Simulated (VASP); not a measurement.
A run of VASP 6.6.1 is set up as follows.

File INCAR:

```
PREC = Accurate
ENCUT = 520
EDIFF = 1E-6
ISMEAR = -1
SIGMA = 0.05
LREAL = False
LASPH = True
NELM = 150
ALGO = Normal
ISIF = 2
LWAVE = False
LCHARG = False
ISPIN = 2
MAGMOM = 3.72 2.48 0 0
LORBIT = 11
NUPDOWN = 6.2
LMAXMIX = 4
GGA = PE
NBANDS = 28
```

File KPOINTS:

```
Automatic mesh
0
Gamma
  9 9 9
```

The input POSCAR:

```
VCrC2
1.0
    1.4606320425      0.8432963029      4.7393853233
   -1.4606320425      0.8432963029      4.7393853233
    0.0000000000     -1.6865926058      4.7393853233
Cr V C
1 1 2
Direct
    0.5000000000      0.5000000000      0.5000000000
    0.0000000000      0.0000000000      0.0000000000
    0.2487590000      0.2487590000      0.2487590000
    0.7512410000      0.7512410000      0.7512410000
```

Potentials or basis: VASP PAW PBE potentials, release 64 (Cr_pv, V_sv, C).

Launch:

```sh
$ cat potpaw_PBE.64/Cr_pv/POTCAR potpaw_PBE.64/V_sv/POTCAR potpaw_PBE.64/C/POTCAR > POTCAR
$ mpirun -np 1 vasp_std > vasp.out
```

Problem. What does it give for the largest force?

Solution. 0.108 eV/Å.

Problem. What does it give for the pressure?

Solution. 49.4 GPa.

Stress tensor (GPa, compression positive):
```
48.65  0.00  0.00
 0.00 48.65  0.00
 0.00  0.00 50.78
```

Caveat: the cell stands under pressure; the total moment is fixed, so each spin has its own Fermi level and the state may be an excited one.

The PBE single point behind this (4 atoms in its input) took 5.9 min of wall time on one MPI rank of Intel Xeon Platinum 8259CL (Skylake/Cascade Lake). The host was shared with other jobs, which can slow a run.
